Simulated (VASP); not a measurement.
# Pd (Fm-3m) in VASP: single point with PBE

Aim: the single point of Pd with PBE.

All numbers are computed with VASP 6.6.1; they aren't measurements. Logs are shortened: lines on timing, memory, paths and dates and some standing lists are left out, and cuts for length are marked.

## Step 1: The cell of the first run

Symmetry: Fm-3m, No. 225, cubic system. Conventional cell: a = 3.942 Å, b = 3.942 Å, c = 3.942 Å, α = 90.00°, β = 90.00°, γ = 90.00°. Within 3.7 Å of Pd (site symmetry m-3m) lie 12 Pd at 2.79 Å.

## Step 2: Single point, PBE

INCAR reads:

```
SYSTEM = Pd
PREC = Accurate
ENCUT = 500
EDIFF = 1E-6
ISMEAR = 0
SIGMA = 0.1
LREAL = .FALSE.
LASPH = .TRUE.
NELM = 120
ALGO = Normal
ISIF = 2
LWAVE = .FALSE.
LCHARG = .FALSE.
GGA = PE
NBANDS = 11
GGA_COMPAT = .FALSE.
```

KPOINTS reads:

```
regular mesh
0
G
  18 18 18
  0 0 0
```

POSCAR reads:

```
Pd
1.0
    0.0000000000      1.9710069346      1.9710069346
    1.9710069346      0.0000000000      1.9710069346
    1.9710069346      1.9710069346      0.0000000000
Pd
1
Direct
    0.0000000000      0.0000000000      0.0000000000
```

Potentials or basis: VASP PAW PBE potentials, release 64 (Pd).

The run is started by

```console
$ cat potpaw_PBE.64/Pd/POTCAR > POTCAR
$ mpirun -np 1 vasp_std > vasp.out
```

OUTCAR:

```text
SYSTEM = Pd
   PREC = Accurate
   ENCUT = 500
   EDIFF = 1E-6
   ISMEAR = 0
   LREAL = .FALSE.
   LASPH = .TRUE.
   NELM = 120
   ISIF = 2
   GGA = PE

 ion  position               nearest neighbor table
   1  0.000  0.000  0.000-

  LATTYP: Found a face centered cubic cell.
 ALAT       =     3.9420138692

  Lattice vectors:

 A1 = (   0.0000000000,   1.9710069346,   1.9710069346)
 A2 = (   1.9710069346,   0.0000000000,   1.9710069346)
 A3 = (   1.9710069346,   1.9710069346,   0.0000000000)

Analysis of symmetry for initial positions (statically):
=====================================================================
 Subroutine PRICEL returns:
 Original cell was already a primitive cell.

 Routine SETGRP: Setting up the symmetry group for a
 face centered cubic supercell.

 Subroutine GETGRP returns: Found 48 space group operations
 (whereof 48 operations were pure point group operations)
 out of a pool of 48 trial point group operations.

The static configuration has the point symmetry O_h .

Analysis of symmetry for dynamics (positions and initial velocities):
=====================================================================
 Subroutine PRICEL returns:
 Original cell was already a primitive cell.

 Routine SETGRP: Setting up the symmetry group for a
 face centered cubic supercell.

 Subroutine GETGRP returns: Found 48 space group operations
 (whereof 48 operations were pure point group operations)
 out of a pool of 48 trial point group operations.

The dynamic configuration has the point symmetry O_h .

 Subroutine INISYM returns: Found 48 space group operations
 (whereof 48 operations are pure point group operations),
 and found     1 'primitive' translations

----------------------------------------------------------------------------------------

                                     Primitive cell

  volume of cell :      15.3142

  direct lattice vectors                    reciprocal lattice vectors
     0.000000000  1.971006935  1.971006935    -0.253677443  0.253677443  0.253677443
     1.971006935  0.000000000  1.971006935     0.253677443 -0.253677443  0.253677443
     1.971006935  1.971006935  0.000000000     0.253677443  0.253677443 -0.253677443

  length of vectors
     2.787424738  2.787424738  2.787424738     0.439382221  0.439382221  0.439382221

  position of ions in fractional coordinates (direct lattice)
     0.000000000  0.000000000  0.000000000

  ion indices of the primitive-cell ions
   primitive index   ion index
[... 74 lines left out ...]
   LREAL  =      F    real-space projection
   EDIFFG = 0.1E-04   stopping-criterion for IOM
   NSW    =      0    number of steps for IOM
   IBRION =     -1    ionic relax: 0-MD 1-quasi-New 2-CG
   NFREE  =      0    steps in history (QN), initial steepest desc. (CG)
   ISIF   =      2    stress and relaxation
   ISYM   =      2    0-nonsym 1-usesym 2-fastsym
   POTIM  = 0.5000    time-step for ionic-motion
   TEBEG  =    0.0;   TEEND  =   0.0 temperature during run
   PSTRESS=    0.0 pullay stress
   NELECT =      10.0000    total number of electrons
   NUPDOWN=      -1.0000    fix difference up-down
   EMIN   =  10.00;   EMAX   =-10.00  energy-range for DOS
   EFERMI =   0.00;   METHOD = LEGACY
   ISMEAR =     0;   SIGMA  =   0.10  broadening in eV -4-tet -1-fermi 0-gaus
   EFERMI_NEDOS =   21; number of points for ismear=-14 and -15
   IALGO  =     38    algorithm
   IMIX   =      4    mixing-type and parameters
     AMIX     =   0.40;   BMIX     =  1.00
     AMIX_MAG =   1.60;   BMIX_MAG =  1.00
  volume/ion in A,a.u.               =      15.31       103.35
  Fermi-wavevector in a.u.,A,eV,Ry     =   1.420289  2.683957 27.445950  2.017220
  Thomas-Fermi vector in A             =   2.541220
   LORBIT       =      0    0 simple, 1 ext, 2 COOP (PROOUT), +10 PAW based schemes
   GGA     = PE    functional components
   LHFCALC =     F    Hartree Fock is set to
   AEXX    =    0.0000 exact exchange contribution
   IVDW    =     0    specifies the selected vdW correction
   LEPSILON=     F    determine dielectric tensor
   LRPA    =     F    only Hartree local field effects (RPA)
 non-spin polarized calculation
 Gauss-broadening in eV      SIGMA  =   0.10
  energy-cutoff  :      500.00
  volume of cell :       15.31
 maximum number of plane-waves:       397
   NGX = 11   NGY = 11   NGZ = 11

 number of electron      10.0000000 magnetization

 number of electron       9.9999995 magnetization

 Free energy of the ion-electron system (eV)
  ---------------------------------------------------
  ext. energy  EPLUGINS =         0.00000000
  ---------------------------------------------------
  free energy    TOTEN  =        -5.22591681 eV

  energy without entropy =       -5.21368868  energy(sigma->0) =       -5.21980274

 E-fermi :   9.1563     XC(G=0): -12.9519

 val. band max:        9.1549251593   @ k =  -0.4444   0.3889   0.1111
 cond. band min:       9.1622935323   @ k =  -0.3889   0.3889   0.0556
 fundamental gap:      0.0073683730
 Fermi energy:         9.1562952113

 k-point     1 :       0.0000    0.0000    0.0000
  band No.  band energies     occupation
      1       2.3095      2.00000
      2       6.4881      2.00000
      3       6.4881      2.00000
      4       6.4881      2.00000
      5       8.0026      2.00000
      6       8.0026      2.00000
      7      26.3296      0.00000
      8      30.8939      0.00000
      9      30.8939      0.00000
     10      30.8939      0.00000
     11      35.4821      0.00000
[... 309 lines left out ...]
 k-point    24 :      -0.2222    0.0556    0.0000
  band No.  band energies     occupation
      1       3.9811      2.00000
      2       6.2831      2.00000
      3       6.7965      2.00000
      4       6.8277      2.00000
      5       7.8944      2.00000
      6       8.3882      2.00000
      7      23.7781      0.00000
      8      27.2672      0.00000
      9      30.9206      0.00000
     10      33.3884      0.00000
     11      33.6978      0.00000

 [... further k-points ...]
[... 5 lines left out ...]
  --------------------------------------------------------------------------------------
  -------------------------------------------------------------------------------------
  Total       -0.0210165     -0.0210165     -0.0210165      0.0000000      0.0000000      0.0000000
  in kB       -2.1987533     -2.1987533     -2.1987533      0.0000000      0.0000000      0.0000000
  external PRESSURE =      -2.1987533 kB  Pullay stress =       0.0000000 kB

 VOLUME and BASIS-vectors are now :
 -----------------------------------------------------------------------------
  energy-cutoff  :      500.00
  volume of cell :       15.31
      direct lattice vectors                 reciprocal lattice vectors
     0.000000000  1.971006935  1.971006935    -0.253677443  0.253677443  0.253677443
     1.971006935  0.000000000  1.971006935     0.253677443 -0.253677443  0.253677443
     1.971006935  1.971006935  0.000000000     0.253677443  0.253677443 -0.253677443

 POSITION                                       TOTAL-FORCE (eV/Angst)
 -----------------------------------------------------------------------------------
      0.00000      0.00000      0.00000         0.000000      0.000000      0.000000
 -----------------------------------------------------------------------------------
    total drift:                                0.000000      0.000000      0.000000

  FREE ENERGIE OF THE ION-ELECTRON SYSTEM (eV)
  ---------------------------------------------------
  free  energy   TOTEN  =        -5.2259168083 eV

  energy  without entropy=       -5.2136886782  energy(sigma->0) =       -5.21980274
```

stdout:

```text
POSCAR found type information on POSCAR Pd
 POSCAR found :  1 types and       1 ions
 scaLAPACK will be used
 LDA part: xc-table for (Slater+PW92), standard interpolation
 POSCAR, INCAR and KPOINTS ok, starting setup
 FFT: planning ... GRIDC
 FFT: planning ... GRID_SOFT
 FFT: planning ... GRID
 WAVECAR not read
 entering main loop
```

It took 13 s on 1 thread of Intel Xeon 8481C, shared host; peak memory 0.15 GiB.

What came out:

```yaml
Free_energy: -5.2259 eV
Pressure: -0.2 GPa
Band_gap_on_the_k_mesh: zero (bands 5 and 6 overlap by 1.48 eV)
```
